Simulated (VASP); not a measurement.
A run of VASP 6.6.1:

Contents of INCAR:

```
ALGO = Normal
EDIFF = 1E-6
ENCUT = 750
GGA = PE
GGA_COMPAT = False
ISIF = 2
ISMEAR = 0
LASPH = True
LCHARG = True
LELF = True
LREAL = False
LVHAR = True
LWAVE = False
NBANDS = 12
NELM = 120
PREC = Accurate
SIGMA = 0.02
```

Contents of KPOINTS:

```
k-points
0
Gamma
  10 10 10
```

The input POSCAR:

```
LiF
1.0
    0.0000000000      2.0338385521      2.0338385521
    2.0338385521      0.0000000000      2.0338385521
    2.0338385521      2.0338385521      0.0000000000
Li F
1 1
Direct
    0.0000000000      0.0000000000      0.0000000000
    0.5000000000      0.5000000000      0.5000000000
```

Potentials or basis: VASP PAW PBE potentials, release 64 (Li_sv, F).

Run with:

```bash
$ cat potpaw_PBE.64/Li_sv/POTCAR potpaw_PBE.64/F/POTCAR > POTCAR
$ mpirun -np 1 vasp_std > vasp.out
```

Hardware: 1 thread of Intel Xeon 8481C, on a shared host.

Question: How long does it take, and how much memory?

Answer: It took 35 s on 1 thread of Intel Xeon 8481C (shared host), peak memory 0.15 GiB. Counts: scf iterations 12, k points 47.
